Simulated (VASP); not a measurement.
# La3N2 (C2) in VASP: single point with PBE

Aim: the single point of La3N2 with PBE.

Program: VASP 6.6.1. These are calculated values, not measurements. Logs are shortened: lines on timing, memory, paths and dates and some standing lists are left out, and cuts for length are marked.

## Step 1: The cell of the first run

It takes space group C2 (No. 5, monoclinic). The conventional cell has a = 13.352 Å, b = 3.941 Å, c = 5.492 Å, α = 90.00°, β = 113.67°, γ = 90.00°. La (site symmetry 1) has 4 N at 2.36 to 2.94 Å within 3.1 Å. La (site symmetry 2) has 2 N at 2.40 Å within 3.2 Å. Within 3.1 Å of N (site symmetry 1) lie 5 La at 2.36 to 2.94 Å.

## Step 2: Single point, PBE

Input file INCAR:

```
ALGO = Normal
EDIFF = 1E-6
ENCUT = 520
GGA = PE
ISIF = 2
ISMEAR = 0
LASPH = True
LCHARG = False
LREAL = False
LWAVE = False
NBANDS = 30
NELM = 100
PREC = Accurate
SIGMA = 0.1
```

Input file KPOINTS:

```
k-points
0
Gamma
  4 4 4
```

Input file POSCAR:

```
La3N2
1.0
    6.6762131361     -1.9706015823      0.0000000000
    6.6762131361      1.9706015823      0.0000000000
   -2.2047762209      0.0000000000      5.0302686813
La N
3 2
Direct
    0.2721855688      0.3348139465      0.3114109268
    0.6651860535      0.7278144312      0.6885890732
    0.5890679786      0.4109320214      0.0000000000
    0.6719378632      0.7124992155      0.2197852764
    0.2875007845      0.3280621368      0.7802147236
```

Potentials or basis: VASP PAW PBE potentials, release 64 (La, N).

Run with:

```
$ cat potpaw_PBE.64/La/POTCAR potpaw_PBE.64/N/POTCAR > POTCAR
$ mpirun -np 1 vasp_std > vasp.out
```

OUTCAR:

```text
EDIFF = 1E-6
   ENCUT = 520
   GGA = PE
   ISIF = 2
   ISMEAR = 0
   LASPH = True
   LREAL = False
   NELM = 100
   PREC = Accurate

 ion  position               nearest neighbor table
   1  0.272  0.335  0.311-   4 2.36   4 2.43   5 2.55   2 3.55   2 3.55   3 3.67
   2  0.665  0.728  0.689-   5 2.36   5 2.43   4 2.55   1 3.55   1 3.55   3 3.67
   3  0.589  0.411  0.000-   4 2.40   5 2.40   2 3.67   1 3.67
   4  0.672  0.712  0.220-   1 2.36   3 2.40   1 2.43   2 2.55
   5  0.288  0.328  0.780-   2 2.36   3 2.40   2 2.43   1 2.55

  LATTYP: Found a base centered monoclinic cell.
 ALAT       =    13.3524262722
 B/A-ratio  =     0.2951675661
 C/A-ratio  =     0.4113285866
 COS(beta)  =    -0.4014351846

  Lattice vectors:

 A1 = (   6.6762131361,  -1.9706015823,   0.0000000000)
 A2 = (   6.6762131361,   1.9706015823,   0.0000000000)
 A3 = (  -2.2047762209,   0.0000000000,   5.0302686813)

Analysis of symmetry for initial positions (statically):
=====================================================================
 Subroutine PRICEL returns:
 Original cell was already a primitive cell.

 Routine SETGRP: Setting up the symmetry group for a
 base centered monoclinic supercell.

 Subroutine GETGRP returns: Found  2 space group operations
 (whereof  2 operations were pure point group operations)
 out of a pool of  4 trial point group operations.

The static configuration has the point symmetry C_2 .

Analysis of symmetry for dynamics (positions and initial velocities):
=====================================================================
 Subroutine PRICEL returns:
 Original cell was already a primitive cell.

 Routine SETGRP: Setting up the symmetry group for a
 base centered monoclinic supercell.

 Subroutine GETGRP returns: Found  2 space group operations
 (whereof  2 operations were pure point group operations)
 out of a pool of  4 trial point group operations.

The dynamic configuration has the point symmetry C_2 .

 Subroutine INISYM returns: Found  2 space group operations
 (whereof  2 operations are pure point group operations),
 and found     1 'primitive' translations

----------------------------------------------------------------------------------------

                                     Primitive cell

  volume of cell :     132.3580

  direct lattice vectors                    reciprocal lattice vectors
     6.676213136 -1.970601582  0.000000000     0.074892756 -0.253729625  0.032825636
     6.676213136  1.970601582  0.000000000     0.074892756  0.253729625  0.032825636
    -2.204776221  0.000000000  5.030268681     0.000000000  0.000000000  0.198796538

  length of vectors
     6.960969217  6.960969217  5.492234626     0.266580513  0.266580513  0.198796538

  position of ions in fractional coordinates (direct lattice)
     0.272185569  0.334813946  0.311410927
     0.665186054  0.727814431  0.688589073
     0.589067979  0.410932021  0.000000000
     0.671937863  0.712499216  0.219785276
     0.287500784  0.328062137  0.780214724

  ion indices of the primitive-cell ions
   primitive index   ion index
                 1           1
                 2           2
                 3           3
                 4           4
                 5           5

----------------------------------------------------------------------------------------

 KPOINTS: k-points

Automatic generation of k-mesh.
 Grid dimensions read from file:
 generate k-points for:    4    4    4

 Generating k-lattice:

  Cartesian coordinates                     Fractional coordinates (reciprocal lattice)
     0.018723189 -0.063432406  0.008206409     0.250000000 -0.000000000  0.000000000
     0.018723189  0.063432406  0.008206409    -0.000000000  0.250000000  0.000000000
     0.000000000  0.000000000  0.049699135     0.000000000  0.000000000  0.250000000

  Length of vectors
     0.066645128  0.066645128  0.049699135

  Shift w.r.t. Gamma in fractional coordinates (k-lattice)
     0.000000000  0.000000000  0.000000000

 Subroutine IBZKPT returns following result:
 ===========================================

 Found     24 irreducible k-points:

 Following reciprocal coordinates:
            Coordinates               Weight
  0.000000  0.000000  0.000000      1.000000
  0.250000  0.000000  0.000000      4.000000
  0.500000  0.000000  0.000000      2.000000
  0.250000  0.250000  0.000000      2.000000
  0.500000  0.250000  0.000000      4.000000
 -0.250000  0.250000  0.000000      2.000000
[... 16 lines left out ...]
 -0.250000  0.250000  0.500000      2.000000
  0.500000  0.500000  0.500000      1.000000
   k-points           NKPTS =     24   k-points in BZ     NKDIM =     24   number of bands    NBANDS=     30
   number of dos      NEDOS =    301   number of ions     NIONS =      5
   total plane-waves  NPLWV = 122472
   dimension x,y,z NGX =    54 NGY =   54 NGZ =   42
   dimension x,y,z NGXF=   108 NGYF=  108 NGZF=   84
   ions per type =               3   2
   NGX,Y,Z   is equivalent  to a cutoff of  12.90, 12.90, 12.71 a.u.
   NGXF,Y,Z  is equivalent  to a cutoff of  25.79, 25.79, 25.43 a.u.
 SYSTEM =  unknown system
   PREC   = accura    normal or accurate (medium, high low for compatibility)
   ISTART =      0    job   : 0-new  1-cont  2-samecut
   ICHARG =      2    charge: 1-file 2-atom 10-const
   ISPIN  =      1    spin polarized calculation?
   LNONCOLLINEAR =      F non collinear calculations
   LSORBIT =      F    spin-orbit coupling
   LASPH  =      T    aspherical Exc in radial PAW
   ENCUT  =  520.0 eV  38.22 Ry    6.18 a.u.  12.94 12.94 10.21*2*pi/ulx,y,z
   NELM   =    100;   NELMIN=  2; NELMDL= -5     # of ELM steps
   EDIFF  = 0.1E-05   stopping-criterion for ELM
   LREAL  =      F    real-space projection
   EDIFFG = 0.1E-04   stopping-criterion for IOM
   NSW    =      0    number of steps for IOM
   IBRION =     -1    ionic relax: 0-MD 1-quasi-New 2-CG
   NFREE  =      0    steps in history (QN), initial steepest desc. (CG)
   ISIF   =      2    stress and relaxation
   ISYM   =      2    0-nonsym 1-usesym 2-fastsym
   POTIM  = 0.5000    time-step for ionic-motion
   TEBEG  =    0.0;   TEEND  =   0.0 temperature during run
   PSTRESS=    0.0 pullay stress
   NELECT =      43.0000    total number of electrons
   NUPDOWN=      -1.0000    fix difference up-down
   EMIN   =  10.00;   EMAX   =-10.00  energy-range for DOS
   EFERMI =   0.00;   METHOD = LEGACY
   ISMEAR =     0;   SIGMA  =   0.10  broadening in eV -4-tet -1-fermi 0-gaus
   EFERMI_NEDOS =   21; number of points for ismear=-14 and -15
   IALGO  =     38    algorithm
   IMIX   =      4    mixing-type and parameters
     AMIX     =   0.40;   BMIX     =  1.00
     AMIX_MAG =   1.60;   BMIX_MAG =  1.00
  volume/ion in A,a.u.               =      26.47       178.64
  Fermi-wavevector in a.u.,A,eV,Ry     =   1.125419  2.126734 17.232703  1.266568
  Thomas-Fermi vector in A             =   2.262096
   LORBIT       =      0    0 simple, 1 ext, 2 COOP (PROOUT), +10 PAW based schemes
   GGA     = PE    functional components
   LHFCALC =     F    Hartree Fock is set to
   AEXX    =    0.0000 exact exchange contribution
   IVDW    =     0    specifies the selected vdW correction
   LEPSILON=     F    determine dielectric tensor
   LRPA    =     F    only Hartree local field effects (RPA)
 non-spin polarized calculation
 Gauss-broadening in eV      SIGMA  =   0.10
  energy-cutoff  :      520.00
  volume of cell :      132.36
 maximum number of plane-waves:      3580
 NGX is ok and might be reduce to    54
   NGX = 25   NGY = 25   NGZ = 21

 number of electron      43.0000001 magnetization

 Free energy of the ion-electron system (eV)
  ---------------------------------------------------
  ext. energy  EPLUGINS =         0.00000000
  ---------------------------------------------------
  free energy    TOTEN  =       -36.15781970 eV

  energy without entropy =      -36.14557646  energy(sigma->0) =      -36.15169808

 E-fermi :   6.9962     XC(G=0):  -9.3702

 val. band max:        6.9624831857   @ k =   0.2500   0.2500   0.5000
 cond. band min:       7.0134065331   @ k =   0.2500   0.2500   0.0000
 fundamental gap:      0.0509233474
 Fermi energy:         6.9962451820

 k-point     1 :       0.0000    0.0000    0.0000
  band No.  band energies     occupation
      1     -25.7503      2.00000
      2     -25.4698      2.00000
      3     -25.2724      2.00000
      4     -10.5913      2.00000
      5     -10.0395      2.00000
      6      -9.7221      2.00000
[... 22 lines left out ...]
     29       8.9858      0.00000
     30       9.0562      0.00000

 k-point     2 :       0.2500    0.0000    0.0000
  band No.  band energies     occupation
      1     -25.7238      2.00000
      2     -25.4227      2.00000
      3     -25.2793      2.00000
      4     -10.5597      2.00000
      5     -10.0792      2.00000
      6      -9.7522      2.00000
[... 22 lines left out ...]
     29       9.0268      0.00000
     30       9.2007      0.00000

 k-point     3 :       0.5000    0.0000    0.0000
  band No.  band energies     occupation
      1     -25.6980      2.00000
      2     -25.3352      2.00000
      3     -25.3252      2.00000
      4     -10.6528      2.00000
      5     -10.3291      2.00000
      6      -9.8623      2.00000
[... 22 lines left out ...]
     29       9.0320      0.00000
     30       9.1687      0.00000

 k-point     4 :       0.2500    0.2500    0.0000
  band No.  band energies     occupation
      1     -25.7395      2.00000
      2     -25.4831      2.00000
      3     -25.2710      2.00000
      4     -10.4829      2.00000
      5     -10.0720      2.00000
      6      -9.7030      2.00000
[... 616 lines left out ...]
     29       8.9483      0.00000
     30       9.0812      0.00000

 k-point    23 :      -0.2500    0.2500    0.5000
  band No.  band energies     occupation
      1     -25.6876      2.00000
      2     -25.3350      2.00000
      3     -25.3330      2.00000
      4     -11.0099      2.00000
      5     -10.6753      2.00000
      6      -9.7813      2.00000
[... 22 lines left out ...]
     29       8.9706      0.00000
     30       9.0270      0.00000

 k-point    24 :       0.5000    0.5000    0.5000
  band No.  band energies     occupation
      1     -25.7253      2.00000
      2     -25.4118      2.00000
      3     -25.3578      2.00000
      4     -10.7824      2.00000
      5     -10.2622      2.00000
      6      -9.7557      2.00000
[... 22 lines left out ...]
     29       9.0092      0.00000
     30       9.1167      0.00000

------------------------ aborting loop because EDIFF is reached ----------------------------------------

  FORCE on cell =-STRESS in cart. coord.  units (eV):
  Direction    XX          YY          ZZ          XY          YZ          ZX
  --------------------------------------------------------------------------------------
  -------------------------------------------------------------------------------------
  Total        0.4059337     -0.1451170      0.4712275      0.0000000      0.0000000     -0.4593368
  in kB        4.9137781     -1.7566234      5.7041505      0.0000000      0.0000000     -5.5602151
  external PRESSURE =       2.9537684 kB  Pullay stress =       0.0000000 kB

 VOLUME and BASIS-vectors are now :
 -----------------------------------------------------------------------------
  energy-cutoff  :      520.00
  volume of cell :      132.36
      direct lattice vectors                 reciprocal lattice vectors
     6.676213136 -1.970601582  0.000000000     0.074892756 -0.253729625  0.032825636
     6.676213136  1.970601582  0.000000000     0.074892756  0.253729625  0.032825636
    -2.204776221  0.000000000  5.030268681     0.000000000  0.000000000  0.198796538

 POSITION                                       TOTAL-FORCE (eV/Angst)
 -----------------------------------------------------------------------------------
      3.36587      0.12342      1.56648         0.265472     -0.045703     -0.299343
      7.78178      0.12342      3.46379        -0.265472     -0.045703      0.299343
      6.67621     -0.35103      0.00000         0.000000     -0.031729      0.000000
      8.75822      0.07993      1.10558         0.011498      0.061568     -0.010461
      2.38943      0.07993      3.92469        -0.011498      0.061568      0.010461
 -----------------------------------------------------------------------------------
    total drift:                                0.000000      0.000576     -0.000000

  FREE ENERGIE OF THE ION-ELECTRON SYSTEM (eV)
  ---------------------------------------------------
  free  energy   TOTEN  =       -36.1578197012 eV

  energy  without entropy=      -36.1455764573  energy(sigma->0) =      -36.15169808
```

Run time: 3.6 min. Hardware: 1 thread of Intel Xeon Platinum 8488C (Sapphire Rapids), shared host; peak memory 0.4 GiB.

What came out:

```yaml
Free_energy: -36.1578 eV
Pressure: 0.3 GPa
Largest_force: 0.403 eV/Å
Band_gap_on_the_k_mesh: zero (an odd number of electrons rules out a gap without spin polarisation)
```

Forces on the atoms (eV/Å):
```
La   0.265 -0.046 -0.299
La  -0.265 -0.046  0.299
La   0.000 -0.032  0.000
N    0.011  0.062 -0.010
N   -0.011  0.062  0.010
```

Caveat: the k points lie up to 0.42 Å⁻¹ apart, too coarse for converged energies and pressures of a metal; spin-orbit coupling is left out, which moves the levels of the heavy elements.

The gap in the log of VASP goes by the Fermi energy; the results here count the filled bands.